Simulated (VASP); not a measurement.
# HfAl2Si2 (I4/mmm) in VASP: single point with PBE

Aim: the single point of HfAl2Si2 with PBE.

All numbers are computed with VASP 6.6.1; they aren't measurements. Logs are shortened: lines on timing, memory, paths and dates and some standing lists are left out, and cuts for length are marked.

## (1) The cell of the first run

Symmetry: I4/mmm, No. 139, tetragonal system. The conventional cell has a = 3.882 Å, b = 3.882 Å, c = 10.016 Å, α = 90.00°, β = 90.00°, γ = 90.00°. Al (site symmetry -4m2) has 4 Si at 2.31 Å and 4 Al at 2.74 Å and 4 Hf at 3.17 Å within 3.2 Å. Si (site symmetry 4mm) has 4 Al at 2.31 Å and 1 Si at 2.50 Å and 4 Hf at 3.02 Å within 3.1 Å. Within 4.0 Å of Hf (site symmetry 4/mmm) lie 10 Si at 3.02 to 3.76 Å and 8 Al at 3.17 Å and 4 Hf at 3.88 Å.

## (2) Single point, PBE

POSCAR

```
HfAl2Si2
1.0
    0.0000000000      3.8817090000      0.0000000000
    3.8817090000      0.0000000000      0.0000000000
    1.9408540000      1.9408540000     -5.0078190000
Al Si Hf
2 2 1
Direct
    0.7500000000      0.2500000000      0.5000000000
    0.2500000000      0.7500000000      0.5000000000
    0.3750000000      0.3750000000      0.2500000000
    0.6250000000      0.6250000000      0.7500000000
    0.0000000000      0.0000000000      0.0000000000
```

INCAR.step1

```
SYSTEM = HfAl2Si2
ALGO     = Normal         ! electronic algorithm
EDIFF    = 1E-6           ! SCF threshold, eV
ENCUT    = 400            ! plane-wave cutoff, eV
GGA      = PE             ! functional
GGA_COMPAT= .FALSE.      
ISIF     = 2              ! what is computed and relaxed
ISMEAR   = 1              ! smearing method
LASPH    = .TRUE.         ! aspherical terms in the spheres
LCHARG   = .TRUE.         ! write CHGCAR
LMAXMIX  = 4              ! l up to which the mixer works
LORBIT   = 11             ! projections on sites
LREAL    = .FALSE.        ! projectors in reciprocal space
LWAVE    = .FALSE.        ! write WAVECAR
NBANDS   = 20             ! bands
NEDOS    = 2001           ! points of the DOS
NELM     = 120            ! most SCF steps
PREC     = Accurate       ! precision mode
SIGMA    = 0.0403         ! smearing width, eV
```

KPOINTS.step1

```
k-points
0
G
  7 7 7
  0 0 0
```

INCAR.step2

```
SYSTEM = HfAl2Si2
ALGO     = Normal         ! electronic algorithm
EDIFF    = 1E-6           ! SCF threshold, eV
ENCUT    = 400            ! plane-wave cutoff, eV
GGA      = PE             ! functional
GGA_COMPAT= .FALSE.      
ICHARG   = 11             ! starting density
ISIF     = 2              ! what is computed and relaxed
ISMEAR   = -5             ! smearing method
LASPH    = .TRUE.         ! aspherical terms in the spheres
LCHARG   = .FALSE.        ! write CHGCAR
LMAXMIX  = 4              ! l up to which the mixer works
LORBIT   = 10             ! projections on sites
LREAL    = .FALSE.        ! projectors in reciprocal space
LWAVE    = .FALSE.        ! write WAVECAR
NEDOS    = 1001           ! points of the DOS
NELM     = 120            ! most SCF steps
PREC     = Accurate       ! precision mode
SIGMA    = 0.0403         ! smearing width, eV
```

KPOINTS.step2

```
k-points
0
G
  11 11 11
  0 0 0
```

Potentials or basis: VASP PAW PBE potentials, release 64 (Al, Si, Hf_pv).

Command:

```sh
> cat potpaw_PBE.64/Al/POTCAR potpaw_PBE.64/Si/POTCAR potpaw_PBE.64/Hf_pv/POTCAR > POTCAR
> cp INCAR.step1 INCAR
> cp KPOINTS.step1 KPOINTS
> mpirun -np 1 vasp_std > vasp.out
> cp INCAR.step2 INCAR
> cp KPOINTS.step2 KPOINTS
> mpirun -np 1 vasp_std > vasp.out
```

OUTCAR:

```text
SYSTEM = HfAl2Si2
   EDIFF = 1E-6
   ENCUT = 400
   GGA = PE
   ICHARG = 11
   ISIF = 2
   ISMEAR = -5
   LASPH = .TRUE.
   LORBIT = 10
   LREAL = .FALSE.
   NELM = 120
   PREC = Accurate

 ion  position               nearest neighbor table
   1  0.750  0.250  0.500-   3 2.31   4 2.31   3 2.31   4 2.31   2 2.74   2 2.74   2 2.74   2 2.74
                             5 3.17   5 3.17   5 3.17   5 3.17
   2  0.250  0.750  0.500-   3 2.31   4 2.31   3 2.31   4 2.31   1 2.74   1 2.74   1 2.74   1 2.74
                             5 3.17   5 3.17   5 3.17   5 3.17
   3  0.375  0.375  0.250-   1 2.31   2 2.31   2 2.31   1 2.31   4 2.50   5 3.02   5 3.02   5 3.02
                             5 3.02
   4  0.625  0.625  0.750-   1 2.31   2 2.31   2 2.31   1 2.31   3 2.50   5 3.02   5 3.02   5 3.02
                             5 3.02
   5  0.000  0.000  0.000-   3 3.02   4 3.02   4 3.02   4 3.02   3 3.02   3 3.02   4 3.02   3 3.02
                             2 3.17   1 3.17   2 3.17   1 3.17   1 3.17   2 3.17   2 3.17   1 3.17

  LATTYP: Found a body centered tetragonal cell.
 ALAT       =     3.8817090000
 C/A-ratio  =     2.5802135090

  Lattice vectors:

 A1 = (  -1.9408540000,   1.9408550000,   5.0078190000)
 A2 = (   1.9408550000,  -1.9408540000,   5.0078190000)
 A3 = (   1.9408540000,   1.9408540000,  -5.0078190000)

Analysis of symmetry for initial positions (statically):
=====================================================================
 Subroutine PRICEL returns:
 Original cell was already a primitive cell.

 Routine SETGRP: Setting up the symmetry group for a
 body centered tetragonal supercell.

 Subroutine GETGRP returns: Found 16 space group operations
 (whereof 16 operations were pure point group operations)
 out of a pool of 16 trial point group operations.

The static configuration has the point symmetry D_4h.

Analysis of symmetry for dynamics (positions and initial velocities):
=====================================================================
 Subroutine PRICEL returns:
 Original cell was already a primitive cell.

 Routine SETGRP: Setting up the symmetry group for a
 body centered tetragonal supercell.

 Subroutine GETGRP returns: Found 16 space group operations
 (whereof 16 operations were pure point group operations)
 out of a pool of 16 trial point group operations.

The dynamic configuration has the point symmetry D_4h.

 Subroutine INISYM returns: Found 16 space group operations
 (whereof 16 operations are pure point group operations),
 and found     1 'primitive' translations

[... 119 lines left out ...]
   IALGO  =     38    algorithm
   IMIX   =      4    mixing-type and parameters
     AMIX     =   0.40;   BMIX     =  1.00
     AMIX_MAG =   1.60;   BMIX_MAG =  1.00
  volume/ion in A,a.u.               =      15.09       101.84
  Fermi-wavevector in a.u.,A,eV,Ry     =   1.117499  2.111766 16.991003  1.248804
  Thomas-Fermi vector in A             =   2.254122
   LORBIT       =     10    0 simple, 1 ext, 2 COOP (PROOUT), +10 PAW based schemes
   GGA     = PE    functional components
   LHFCALC =     F    Hartree Fock is set to
   AEXX    =    0.0000 exact exchange contribution
   IVDW    =     0    specifies the selected vdW correction
   LEPSILON=     F    determine dielectric tensor
   LRPA    =     F    only Hartree local field effects (RPA)
 non-spin polarized calculation
 Fermi weights with tetrahedron method with Bloechl corrections
  energy-cutoff  :      400.00
  volume of cell :       75.46
 maximum number of plane-waves:      1383
 NGX is ok and might be reduce to    28

 number of electron      24.0000000 magnetization

 Free energy of the ion-electron system (eV)
  ---------------------------------------------------
  ext. energy  EPLUGINS =         0.00000000
  ---------------------------------------------------
  free energy    TOTEN  =       -26.83754049 eV

  energy without entropy =      -26.83754049  energy(sigma->0) =      -26.83754049

 E-fermi :   9.3187     XC(G=0): -11.2175

 val. band max:        9.3413033029   @ k =   0.4545   0.1818   0.0909
 cond. band min:       9.1597421240   @ k =   0.0000   0.0000   0.1818
 fundamental gap:     -0.1815611789
 Fermi energy:         9.3187263245

 k-point     1 :       0.0000    0.0000    0.0000
  band No.  band energies     occupation
      1     -22.2564      2.00000
      2     -22.2564      2.00000
      3     -22.2167      2.00000
      4      -4.0164      2.00000
      5       1.1750      2.00000
      6       2.1486      2.00000
[... 433 lines left out ...]
      3     -22.2132      2.00000
      4      -3.3863      2.00000
      5       0.9878      2.00000
      6       2.5974      2.00000
[... 8 lines left out ...]
     15      11.0265      0.00000
     16      11.6936      0.00000

 [... further k-points ...]

------------------------ aborting loop because EDIFF is reached ----------------------------------------

  FORCE on cell =-STRESS in cart. coord.  units (eV):
  Direction    XX          YY          ZZ          XY          YZ          ZX
  --------------------------------------------------------------------------------------
  -------------------------------------------------------------------------------------
  Total        8.5583048      8.5583048      8.1205652      0.0000000      0.0000008      0.0000008
  in kB      181.7204315    181.7204315    172.4258067      0.0000000      0.0000172      0.0000172
  external PRESSURE =     178.6222232 kB  Pullay stress =       0.0000000 kB

 VOLUME and BASIS-vectors are now :
 -----------------------------------------------------------------------------
  energy-cutoff  :      400.00
  volume of cell :       75.46
      direct lattice vectors                 reciprocal lattice vectors
     0.000000000  3.881709000  0.000000000     0.000000000  0.257618487  0.099843838
     3.881709000  0.000000000  0.000000000     0.257618487  0.000000000  0.099843838
     1.940854000  1.940854000 -5.007819000     0.000000000  0.000000000 -0.199687728

 POSITION                                       TOTAL-FORCE (eV/Angst)
 -----------------------------------------------------------------------------------
      1.94085      3.88171     -2.50391         0.000000      0.000000      0.000000
      3.88171      1.94085     -2.50391        -0.000000     -0.000000      0.000000
      1.94085      1.94085     -1.25195         0.000000      0.000000      4.350272
      3.88171      3.88171     -3.75586        -0.000000     -0.000000     -4.350272
      0.00000      0.00000      0.00000        -0.000000     -0.000000      0.000000
 -----------------------------------------------------------------------------------
    total drift:                               -0.000000      0.000000      0.000000

  FREE ENERGIE OF THE ION-ELECTRON SYSTEM (eV)
  ---------------------------------------------------
  free  energy   TOTEN  =       -26.8375404918 eV

  energy  without entropy=      -26.8375404918  energy(sigma->0) =      -26.83754049

 total charge

# of ion       s       p       d       tot
------------------------------------------
    1        0.408   0.461   0.000   0.868
    2        0.408   0.461   0.000   0.868
    3        0.770   1.017   0.000   1.788
    4        0.770   1.017   0.000   1.788
    5        0.299   6.256   1.544   8.099
--------------------------------------------------
tot          2.655   9.212   1.544  13.411
```

OSZICAR.step1:

```text
N       E                     dE             d eps       ncg     rms          rms(c)
DAV:   1     0.444333389124E+02    0.44433E+02   -0.94889E+03  1608   0.852E+02
DAV:   2    -0.267987615772E+02   -0.71232E+02   -0.69190E+02  1996   0.184E+02
DAV:   3    -0.295082027723E+02   -0.27094E+01   -0.26755E+01  2104   0.271E+01
DAV:   4    -0.295349237926E+02   -0.26721E-01   -0.26677E-01  2112   0.328E+00
DAV:   5    -0.295352595451E+02   -0.33575E-03   -0.33573E-03  2048   0.352E-01    0.277E+01
DAV:   6    -0.268931238073E+02    0.26421E+01   -0.88109E+00  1780   0.111E+01    0.225E+01
DAV:   7    -0.268657439729E+02    0.27380E-01   -0.67623E-01  1920   0.402E+00    0.129E+01
DAV:   8    -0.268471265165E+02    0.18617E-01   -0.32351E-02  2048   0.953E-01    0.165E+00
DAV:   9    -0.268457580226E+02    0.13685E-02   -0.81525E-03  1960   0.383E-01    0.472E-01
DAV:  10    -0.268457603781E+02   -0.23554E-05   -0.10582E-03  1924   0.150E-01    0.121E-01
DAV:  11    -0.268457063441E+02    0.54034E-04   -0.32334E-04  1864   0.753E-02    0.287E-02
DAV:  12    -0.268457050388E+02    0.13053E-05   -0.20892E-05  1832   0.216E-02    0.884E-03
DAV:  13    -0.268457048263E+02    0.21240E-06   -0.10892E-06  1256   0.568E-03
   1 F= -.26845705E+02 E0= -.26845801E+02  d E =0.287493E-03
```

It took 77 s on 1 thread of Intel Xeon 8481C, shared host; peak memory 0.25 GiB.

Results:

* Valence electrons inside the program's atomic spheres: Al 0.87; Si 1.79; Hf 8.10

Caveat: spin-orbit coupling is left out, which moves the levels of the heavy elements.
